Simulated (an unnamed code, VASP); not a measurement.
**Pt: VASP beside the unnamed code**

```xyz
1
Lattice="0.0000 1.8885 1.8885 1.8885 0.0000 1.8885 1.8885 1.8885 0.0000" Properties=species:S:1:pos:R:3 pbc="T T T"
Pt    0.0000    0.0000    0.0000
```

Alike in both runs: task relaxation of cell and atoms; functional PBE; k mesh 10 × 10 × 10; occupations gaussian, width 0.1 eV; no spin polarisation.

```csv
,VASP,unnamed code
version,VASP 6.6.1,unnamed code
potentials or method,"VASP PAW PBE potentials, release 64 (Pt), cutoff 600 eV","scalar-relativistic, plane waves, PAW"
valence electrons in the cell,10,18
```

VASP gave:

```
gap on the k mesh at the Fermi level, each at its own relaxed structure (eV) : none
relaxed volume (Å³/atom)                                                     : 15.62
relaxed cell length with the largest relative difference (Å)                 : 2.806
```

**Question.** Estimate the unnamed code's values.

**Answer.** gap on the k mesh at the Fermi level, each at its own relaxed structure (eV): none; relaxed volume (Å³/atom): 15.65; relaxed cell length with the largest relative difference (Å): 2.808.

A gap of «none» marks a metal or a gap that the smearing closes. VASP's potentials hold 10 valence electrons a cell and the unnamed code's 18, so a difference there can come from the potentials and not from the codes.

Neither program's run includes spin-orbit coupling. Noted on VASP's run: the volume moved by over 15 %.

Cost of the runs:

- unnamed code: 3.8 s of wall time on 1 thread of an Arm Neoverse V2, started by `dft run input.yaml --threads 1 --pin off --max-ram 2560MiB --backend cpu --events-out ev --progress --plain --runs-dir out`.

Each time is that of a single run on a shared host, so it is rough. The unnamed code's time covers its whole relaxation, of 6 steps. The unnamed code was a development build.
